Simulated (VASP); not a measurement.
CdHg5Te6: single point with PBE

CdHg5Te6:

```
Hg Cd Te
1.0
     6.64613    3.32281   -3.32281
     3.32306    6.64571    3.32290
     6.64578   -3.32247    3.32247
Hg Cd Te
5 1 6
Cartesian
  6.6459 -0.0018 -0.0018
  9.9689 3.3246 0.0018
  -0.0001 0.0004 0.0003
  3.3229 3.3225 -0.0004
  6.6464 3.3236 3.3221
  6.6463 6.6451 0.0006
  8.3058 1.6606 1.6596
  11.6373 4.9808 1.6649
  8.3040 4.9882 -1.6569
  4.9880 4.9882 1.6576
  4.9809 1.6569 -1.6654
  4.9828 -1.6596 1.6622
```

```json
{
  "Program": "VASP 6.6.1",
  "Task": "single point",
  "Functional": "PBE",
  "Potentials or basis": "VASP PAW PBE potentials, release 64 (Hg, Cd, Te)",
  "Cutoff": "500 eV",
  "k mesh": "6 × 6 × 6",
  "Occupations": "gaussian, width 0.1 eV",
  "Spin": "no spin polarisation"
}
```

- Pressure: 0.1 GPa
- Band gap on the k mesh: zero (filled and empty bands touch)

Forces on the atoms (eV/Å):
```
Hg   0.000  0.000  0.000
Hg   0.000  0.000  0.000
Hg   0.000  0.001  0.000
Hg   0.000  0.000 -0.001
Hg   0.000  0.000  0.000
Cd   0.000  0.000  0.000
Te   0.000  0.000  0.000
Te  -0.001  0.001 -0.001
Te   0.001 -0.002 -0.002
Te  -0.001 -0.001  0.001
Te   0.001  0.002  0.002
Te   0.000  0.000  0.000
```

Levels at points of the mesh, in eV from the Fermi level:
| k point | band 50 | band 51 | band 52 | band 53 | band 54 | band 55 | band 56 | band 57 | band 58 | band 59 |
| --- | --- | --- | --- | --- | --- | --- | --- | --- | --- | --- |
| (0.00, 0.00, 0.00) | -0.87 | -0.87 | -0.74 | -0.06 | -0.06 | -0.06 | 0.79 | 2.25 | 2.28 | 2.53 |
| (0.50, 0.00, 0.00) | -1.43 | -1.26 | -1.20 | -0.69 | -0.61 | 1.54 | 1.65 | 2.11 | 2.19 | 2.49 |
| (0.00, 0.50, 0.00) | -1.27 | -0.87 | -0.87 | -0.47 | -0.39 | 0.77 | 1.44 | 1.59 | 1.96 | 2.53 |
| (0.00, 0.00, 0.50) | -1.48 | -0.55 | -0.55 | -0.46 | -0.46 | 0.82 | 0.99 | 2.32 | 2.38 | 2.39 |
| (0.50, 0.00, 0.50) | -1.19 | -1.12 | -1.04 | -0.87 | -0.86 | 0.77 | 1.75 | 1.79 | 1.98 | 2.33 |
| (0.00, 0.50, 0.50) | -1.43 | -1.26 | -1.17 | -1.16 | -1.15 | 1.99 | 2.02 | 2.04 | 2.04 | 2.11 |

It took 17 min on 4 MPI ranks on Oxide Virtual Turin-like Processor, on a shared host, peak memory 1.5 GiB a rank.

Caveat: semilocal functionals underestimate gaps, and a narrow one can read as zero; spin-orbit coupling is left out, which moves the levels of the heavy elements.
